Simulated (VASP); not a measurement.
## HfC: single point with PBEsol

The system is HfC.

```
Hf C
1.0
     3.20430    0.00000    0.00000
    -1.60215    2.77500    0.00000
     0.00000    0.00000    2.88394
Hf C
1 1
Cartesian
  0.0000 0.0000 0.0000
  1.6021 0.9250 1.4420
```

* Program: VASP 6.6.1
* Task: single point
* Functional: PBEsol
* Potentials or basis: VASP PAW PBE potentials, release 64 (Hf_pv, C)
* Cutoff: 520 eV
* k mesh: 12 × 12 × 10
* Occupations: gaussian, width 0.05 eV
* Spin: no spin polarisation

| Item | Value |
| --- | --- |
| Pressure | -0.6 GPa |
| Band gap on the k mesh | zero (bands 7 and 8 overlap by 0.10 eV) |

Stress tensor (GPa, compression positive):
```
-0.45  0.00  0.00
 0.00 -0.45  0.00
 0.00  0.00 -0.98
```

Levels at points of the mesh, in eV from the Fermi level:
| k point | band 3 | band 4 | band 5 | band 6 | band 7 | band 8 | band 9 | band 10 | band 11 | band 12 |
| --- | --- | --- | --- | --- | --- | --- | --- | --- | --- | --- |
| (0.00, 0.00, 0.00) | -29.14 | -11.98 | -1.59 | -1.59 | -1.21 | 1.77 | 5.09 | 6.47 | 6.47 | 6.98 |
| (0.50, 0.00, 0.00) | -29.05 | -9.35 | -4.90 | -0.89 | -0.47 | 0.36 | 5.70 | 6.00 | 6.52 | 8.39 |
| (0.00, 0.00, 0.50) | -29.45 | -8.35 | -6.14 | -0.42 | -0.42 | 2.18 | 2.18 | 5.45 | 5.45 | 6.32 |
| (0.50, 0.00, 0.50) | -29.58 | -9.16 | -3.99 | -2.33 | -2.28 | 1.80 | 6.72 | 7.34 | 8.20 | 9.99 |

It took 20 s on 1 thread of Intel(R) Xeon(R) Platinum 8259CL CPU @ 2.50GHz (Skylake/Cascade Lake), with other jobs on the host, peak memory 0.17 GiB.

Caveat: the PAW data sets were made with another functional, which shifts forces and pressure a little; spin-orbit coupling is left out, which moves the levels of the heavy elements.
